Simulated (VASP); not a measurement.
# DyY2O (P4/mmm) in VASP: further runs, part 2 of 2

VASP 6.6.1. The steps go on from the part before.

### 3 Relaxation of cell and atoms, PBE

This run uses another cell than the first one, of 18.41 Å³/atom.

The input, INCAR:

```
  PREC = Accurate
  ENCUT = 600
  EDIFF = 1E-7
  ISMEAR = 0
  SIGMA = 0.2
  LREAL = False
  LASPH = True
  NELM = 200
  ALGO = Normal
  ISIF = 3
  LWAVE = False
  LCHARG = False
  GGA = PE
  IBRION = 2
  NSW = 36
  EDIFFG = -0.08
  GGA_COMPAT = False
  NELMIN = 4
  LMAXMIX = 6
```

The input, KPOINTS:

```
regular mesh
0
Gamma
  6 6 3
```

The input, POSCAR:

```
DyY2O
1.0
    3.3173614400      0.0000000000      0.0000000000
    0.0000000000      3.3173614400      0.0000000000
    0.0000000000      0.0000000000      6.6927152800
Y Dy O
2 1 1
Direct
    0.5000000000      0.5000000000      0.2260580100
    0.5000000000      0.5000000000      0.7739419900
    0.0000000000      0.0000000000      0.5000000000
    0.0000000000      0.0000000000      0.0000000000
```

Potentials or basis: VASP PAW PBE potentials, release 64 (Y_sv, Dy_3, O), 4f in core.

Launch:

```bash
cat potpaw_PBE.64/Y_sv/POTCAR potpaw_PBE.64/Dy_3/POTCAR potpaw_PBE.64/O/POTCAR > POTCAR
mpirun -np 1 vasp_std > vasp.out
```

OUTCAR:

```text
PREC = Accurate
   ENCUT = 600
   EDIFF = 1E-7
   ISMEAR = 0
   LREAL = False
   LASPH = True
   NELM = 200
   ISIF = 3
   GGA = PE
   IBRION = 2
   NSW = 36
   EDIFFG = -0.08
   NELMIN = 4

 ion  position               nearest neighbor table
   1  0.500  0.500  0.226-   4 2.79   4 2.79   4 2.79   4 2.79   3 2.98   3 2.98   3 2.98   3 2.98
                             2 3.03   2 3.67
   2  0.500  0.500  0.774-   4 2.79   4 2.79   4 2.79   4 2.79   3 2.98   3 2.98   3 2.98   3 2.98
                             1 3.03   1 3.67
   3  0.000  0.000  0.500-   1 2.98   2 2.98   1 2.98   2 2.98   1 2.98   2 2.98   1 2.98   2 2.98

   4  0.000  0.000  0.000-   1 2.79   2 2.79   1 2.79   2 2.79   1 2.79   2 2.79   1 2.79   2 2.79

  LATTYP: Found a simple tetragonal cell.
 ALAT       =     3.3173614400
 C/A-ratio  =     2.0174814837

  Lattice vectors:

 A1 = (   3.3173614400,   0.0000000000,   0.0000000000)
 A2 = (   0.0000000000,   3.3173614400,   0.0000000000)
 A3 = (   0.0000000000,   0.0000000000,   6.6927152800)

Analysis of symmetry for initial positions (statically):
=====================================================================
 Subroutine PRICEL returns:
 Original cell was already a primitive cell.

 Routine SETGRP: Setting up the symmetry group for a
 simple tetragonal supercell.

 Subroutine GETGRP returns: Found 16 space group operations
[... 240 lines left out ...]
--------------------------------------- Ionic step        3  -------------------------------------------

 number of electron      37.0000010 magnetization

 E-fermi :   3.5275     XC(G=0):  -9.9565

 val. band max:        3.5131164332   @ k =   0.1667   0.1667   0.0000
 cond. band min:       3.5341752316   @ k =   0.1667   0.1667   0.3333
 fundamental gap:      0.0210587985
 Fermi energy:         3.5274505249

 k-point     1 :       0.0000    0.0000    0.0000
  band No.  band energies     occupation
      1     -39.5990      2.00000
      2     -39.5393      2.00000
      3     -19.9072      2.00000
      4     -19.5567      2.00000
      5     -19.4303      2.00000
      6     -19.4303      2.00000
[... 520 lines left out ...]
  FREE ENERGIE OF THE ION-ELECTRON SYSTEM (eV)
  ---------------------------------------------------
  free  energy   TOTEN  =       -24.8453792572 eV

  energy  without entropy=      -24.7576528425  energy(sigma->0) =      -24.80151605

[... ionic steps 4 to 7 ...]

--------------------------------------- Ionic step        8  -------------------------------------------

 number of electron      36.9999999 magnetization

------------------------ aborting loop because EDIFF is reached ----------------------------------------
[... 71 lines left out ...]
--------------------------------------- Ionic step       10  -------------------------------------------

 number of electron      36.9999998 magnetization

 Free energy of the ion-electron system (eV)
  ---------------------------------------------------
  ext. energy  EPLUGINS =         0.00000000
  ---------------------------------------------------
  free energy    TOTEN  =       -25.71165030 eV

  energy without entropy =      -25.62942249  energy(sigma->0) =      -25.67053640

 E-fermi :   4.2798     XC(G=0): -10.4009

 val. band max:        4.1994470358   @ k =   0.5000   0.1667   0.3333
 cond. band min:       4.2851173871   @ k =   0.1667   0.1667   0.0000
 fundamental gap:      0.0856703512
 Fermi energy:         4.2798383576

 k-point     1 :       0.0000    0.0000    0.0000
  band No.  band energies     occupation
      1     -38.7761      2.00000
      2     -38.6951      2.00000
      3     -19.2197      2.00000
      4     -18.7475      2.00000
      5     -18.3985      2.00000
      6     -18.3985      2.00000
[... 520 lines left out ...]
  FREE ENERGIE OF THE ION-ELECTRON SYSTEM (eV)
  ---------------------------------------------------
  free  energy   TOTEN  =       -25.7116502966 eV

  energy  without entropy=      -25.6294224938  energy(sigma->0) =      -25.67053640

 reached required accuracy - stopping structural energy minimisation
```

OSZICAR:

```text
N       E                     dE             d eps       ncg     rms          rms(c)
DAV:   1     0.251006045434E+03    0.25101E+03   -0.19717E+04   880   0.182E+03
DAV:   2     0.873792665234E+01   -0.24227E+03   -0.23859E+03   880   0.475E+02
DAV:   3    -0.245374153128E+02   -0.33275E+02   -0.32671E+02  1628   0.968E+01
[... 127 lines left out ...]
DAV:   7    -0.257116099336E+02   -0.56501E-03   -0.11542E-03  1554   0.161E-01    0.284E-02
DAV:   8    -0.257116461376E+02   -0.36204E-04   -0.14593E-04  1514   0.634E-02    0.130E-02
DAV:   9    -0.257116506234E+02   -0.44857E-05   -0.31554E-05  1400   0.259E-02    0.114E-02
DAV:  10    -0.257116503318E+02    0.29160E-06   -0.47172E-06  1268   0.110E-02    0.216E-03
DAV:  11    -0.257116502966E+02    0.35181E-07   -0.47145E-07   992   0.317E-03
  10 F= -.25711650E+02 E0= -.25670536E+02  d E =-.522236E-02
```

It took 4.8 min on 1 thread of Intel Xeon Platinum 8488C (Sapphire Rapids), shared host; peak memory 0.23 GiB.

Results:

```
Free energy                           : -25.7117 eV
Relaxed volume                        : 22.17 Å³/atom
Relaxed cell                          : a = 3.198 Å, b = 3.198 Å, c = 8.670 Å, α = 90.00°, β = 90.00°, γ = 90.00°
Space group after relaxing (to 0.1 Å) : P4/mmm (No. 123)
Energy gained by relaxing             : 593.4 meV/atom
Ionic steps                           : 10
Pressure after relaxing               : -0.2 GPa
Largest force after relaxing          : 0.044 eV/Å
Band gap on the k mesh                : zero (an odd number of electrons rules out a gap without spin polarisation)
```

Forces in eV/Å, atoms in the order of the input:
```
Y    0.000  0.000  0.044
Y    0.000  0.000 -0.044
Dy   0.000  0.000  0.000
O    0.000  0.000  0.000
```

Stress tensor (GPa, compression positive):
```
-0.36  0.00  0.00
 0.00 -0.36  0.00
 0.00  0.00  0.09
```

The path:
| step | energy change (eV) | largest force (eV/Å) | pressure (GPa) | volume (Å³) |
| --- | --- | --- | --- | --- |
| 1 | 0.0000 | 3.0625 | 15.19 | 73.65 |
| 2 | -1.4889 | 0.8297 | -1.82 | 93.73 |
| 3 | -1.5073 | 0.6035 | -3.77 | 97.82 |
| 4 | -2.0243 | 0.6591 | -2.86 | 94.71 |
| 5 | -2.3186 | 0.5929 | -1.43 | 90.74 |
| 6 | -2.3314 | 0.5579 | -0.92 | 89.63 |
| 7 | -2.3313 | 0.5639 | -1.02 | 89.83 |
| 8 | -2.3683 | 0.1598 | 0.92 | 87.16 |
| 9 | -2.3683 | 0.1674 | 0.90 | 87.21 |
| 10 | -2.3735 | 0.0438 | -0.21 | 88.67 |

Final structure:
```cif
data_structure
_symmetry_space_group_name_H-M 'P 1'
_symmetry_Int_Tables_number 1
_cell_length_a 3.1982
_cell_length_b 3.1982
_cell_length_c 8.6695
_cell_angle_alpha 90.000
_cell_angle_beta 90.000
_cell_angle_gamma 90.000
_cell_volume 88.67
loop_
_atom_site_label
_atom_site_type_symbol
_atom_site_fract_x
_atom_site_fract_y
_atom_site_fract_z
_atom_site_occupancy
Y1 Y 0.50000 0.50000 0.17506 1
Y2 Y 0.50000 0.50000 0.82494 1
Dy1 Dy 0.00000 0.00000 0.50000 1
O1 O 0.00000 0.00000 0.00000 1
```

Caveat: the volume moved by over 15 % at a fixed basis, so the end points are rough; spin-orbit coupling is left out, which moves the levels of the heavy elements; the 4f electrons are frozen in the core, so they carry no moment and show no levels; an odd number of electrons without spin polarisation forces a metal; a magnetic or distorted state may lie lower; the run has no spin polarisation; the relaxation stopped at a loose force limit of 0.08 eV/Å, so its end isn't a converged minimum.

The gap in the log of VASP goes by the Fermi energy; the results here count the filled bands.